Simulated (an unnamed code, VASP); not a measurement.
# Be2Si in VASP and in the unnamed code

```
CELL_PARAMETERS angstrom
3.70214 0.00000 0.00000
-1.85107 3.20615 0.00000
0.00000 0.00000 33.10388
ATOMIC_POSITIONS crystal
Be 0.00000 0.00000 0.25385
Be 0.33333 0.66667 0.23762
Be 0.33333 0.66667 0.34053
Be 0.66667 0.33333 0.33938
Si 0.66667 0.33333 0.22627
Si 0.00000 0.00000 0.32420
```

Alike in both runs: functional PBE; dispersion D3(BJ); k mesh 6 × 6 × 1; occupations gaussian, width 0.1 eV; no spin polarisation.

The unnamed code relaxed the structure, and its values are those at the end. VASP's run is a single point on that final structure, the one shown.

|  | VASP | unnamed code |
| --- | --- | --- |
| version | VASP 6.6.1 | unnamed code |
| potentials or method | VASP PAW PBE potentials, release 64 (Be, Si) | scalar-relativistic, plane waves, PAW |
| plane-wave cutoff (eV) | 520 | 420 |
| valence electrons in the cell | 16 | 16 |

```csv
,VASP,unnamed code,unnamed code less VASP
gap on the k mesh at the Fermi level (eV),0.39,0.39,+0.002
least direct gap on the mesh (eV),0.52,0.52,-0.004
```

The unnamed code's warnings: slab cell height set, structure snapped to symmetry.

Time and hardware:

|  | VASP | unnamed code |
| --- | --- | --- |
| wall time | not given | 154 s |
| run on | 1 core | 1 thread |
| processor | Intel Xeon 6975P-C (Granite Rapids) | Intel Xeon at 2.5 GHz (Skylake/Cascade Lake) |
| launch command | `mpirun -np 1 vasp_std > vasp.out` | `dft run input.yaml --threads 1 --pin off --max-ram 2560MiB --backend cpu --events-out ev --progress --plain --runs-dir out` |

Each time is that of a single run on a shared host, so it is rough. The unnamed code's time covers its whole relaxation, of 10 steps. The unnamed code was a development build.
